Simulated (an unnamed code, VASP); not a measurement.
## One calculation of K, two programs

```
CELL_PARAMETERS angstrom
4.41442 0.00000 0.00000
-0.00151 4.41905 0.00000
-2.14573 -2.18730 8.01012
ATOMIC_POSITIONS crystal
K 0.36881 0.62096 0.75064
K 0.68216 0.37904 0.24936
```

Change from the starting cell: one atom moved.

Alike in both runs: task single point; functional PBEsol; k mesh 10 × 10 × 6; occupations gaussian, width 0.1 eV; no spin polarisation.

|  | VASP | unnamed code |
| --- | --- | --- |
| version | VASP 6.6.1 | unnamed code |
| potentials or method | VASP PAW PBE potentials, release 64 (K_sv) | scalar-relativistic, plane waves, PAW |
| plane-wave cutoff (eV) | 520 | 420 |
| valence electrons in the cell | 18 | 18 |

|  | VASP | unnamed code | unnamed code less VASP |
| --- | --- | --- | --- |
| gap on the k mesh at the Fermi level (eV) | none | none | - |
| pressure (GPa) | -0.2 | -0.2 | +0.01 |
| traceless stress, the component that is largest in VASP (GPa) | 0.12 | 0.12 | 0.000 |

VASP's potentials were made for PBE, not for PBEsol. A gap of «none» marks a metal or a gap that the smearing closes. With one functional, cell and mesh, what is left measures potentials, basis and numerics.

Cost of the runs:

- unnamed code: 52 s of wall time on 1 thread (processor not recorded), started by `dft run input.yaml --threads 1 --pin off --max-ram 1331MiB --backend cpu --events-out ev --progress --plain --runs-dir out`.

Each run was timed once on a host shared with other jobs, which can slow it. A run may also have computed things that aren't shown. The unnamed code was a development build.
